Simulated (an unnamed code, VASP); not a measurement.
## Two plane-wave programs on AgCl

```xyz
2
Lattice="3.5013 0.0000 0.0000 0.0000 3.5013 0.0000 0.0000 0.0000 3.5013" Properties=species:S:1:pos:R:3 pbc="T T T"
Ag    0.0000    0.0000    0.0000
Cl    1.7507    1.7507    1.7507
```

Alike in both runs: task single point; functional PBEsol; k mesh 5 × 5 × 5; no spin polarisation.

|  | VASP | unnamed code |
| --- | --- | --- |
| version | VASP 6.6.1 | unnamed code |
| potentials or method | VASP PAW PBE potentials, release 64 (Ag, Cl), cutoff 500 eV | plane waves, PAW |
| occupations | gaussian, width 0.01 eV | fixed |
| valence electrons in the cell | 18 | 26 |

```tsv
	VASP	unnamed code	unnamed code less VASP
pressure (GPa)	-6.5	-6.4	+0.08
```

VASP's potentials were made for PBE, not for PBEsol. VASP's potentials hold 18 valence electrons a cell and the unnamed code's 26, so a difference there can come from the potentials and not from the codes.
